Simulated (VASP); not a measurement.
Write the native input for VASP 6.6.1 that does the following.

* Task: electric field gradients
* Functional: PBE
* Potentials or basis: VASP PAW PBE potentials, release 64 (W_sv, S)
* Cutoff: 400 eV
* k mesh: 9 × 9 × 9
* Occupations: fermi-dirac, width 0.05 eV
* Spin: no spin polarisation
* Dipole correction: no
* Further INCAR settings: ALGO = Normal; EDIFF = 1e-08; NBANDS = 17

The structure of WS lies in POSCAR:

```
WS
1.0
    3.0078900000      0.0000000000      0.0000000000
    0.0000000000      3.0078900000      0.0000000000
    0.0000000000      0.0000000000      3.0078900000
W S
1 1
Direct
    0.5000000000      0.5000000000      0.5000000000
    0.0000000000      0.0000000000      0.0000000000
```

The input as run:

INCAR

```
SYSTEM = WS
PREC = Accurate ; ENCUT = 400
EDIFF = 1E-8 ; ISMEAR = -1
SIGMA = 0.05 ; LREAL = .False.
LASPH = .True. ; NELM = 120
ALGO = Normal ; ISIF = 2
LWAVE = .False. ; LCHARG = .False.
GGA = PE ; LEFG = .True.
NBANDS = 17 ; GGA_COMPAT = .False.
```

KPOINTS

```
Automatic mesh
0
Gamma
  9 9 9
  0 0 0
```

Potentials or basis: VASP PAW PBE potentials, release 64 (W_sv, S).

Run with:

```console
$ cat potpaw_PBE.64/W_sv/POTCAR potpaw_PBE.64/S/POTCAR > POTCAR
$ mpirun -np 1 vasp_std > vasp.out
```

Results of the run:

- Pressure: 0.8 GPa
- Band gap on the k mesh: zero (bands 10 and 11 overlap by 2.50 eV)
- Largest electric field gradient by atom: under 0.05 V/Å² on every atom

Caveat: spin-orbit coupling is left out, which moves the levels of the heavy elements.

It took 8.9 s on 1 thread of Intel Xeon 8481C (shared host), peak memory 0.13 GiB.
